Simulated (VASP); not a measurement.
A run of VASP 6.6.1 is set up as follows.

File INCAR:

```
PREC = Accurate
ENCUT = 520
EDIFF = 1E-6
ISMEAR = 0
SIGMA = 0.05
LREAL = False
LASPH = True
NELM = 80
ALGO = Normal
ISIF = 2
LWAVE = False
LCHARG = False
GGA = PE
NBANDS = 16
```

Contents of KPOINTS:

```
Automatic mesh
0
Gamma
  8 8 8
```

Contents of POSCAR:

```
InP
1.0
    0.0183156250      2.9305000000      2.9305000000
    2.9305000000      0.0183156250      2.9305000000
    2.9488156250      2.9488156250      0.0000000000
In P
1 1
Direct
    0.0000000000      0.0000000000      0.0000000000
    0.7500000000      0.7500000000      0.7500000000
```

Potentials or basis: VASP PAW PBE potentials, release 64 (In_d, P).

Run with:

```console
$ cat potpaw_PBE.64/In_d/POTCAR potpaw_PBE.64/P/POTCAR > POTCAR
$ mpirun -np 1 vasp_std > vasp.out
```

What does it give for the pressure?

3.3 GPa.

What does it give for the band gap on the k mesh?

0.69 eV, direct.

What does it give for the largest force?

0.109 eV/Å.

Forces on the atoms (eV/Å):
```
In   0.000  0.000 -0.109
P    0.000  0.000  0.109
```

Caveat: the cell differs from its parent crystal (strain +0.0125 x Voigt [0, 0, 0, 0, 0, 1]); spin-orbit coupling is left out, which moves the levels of the heavy elements.

Run time: the PBE single point behind this (2 atoms in its input) took 60 s of wall time on one MPI rank of Intel Xeon Platinum 8259CL (Skylake/Cascade Lake). The host was shared with other jobs.
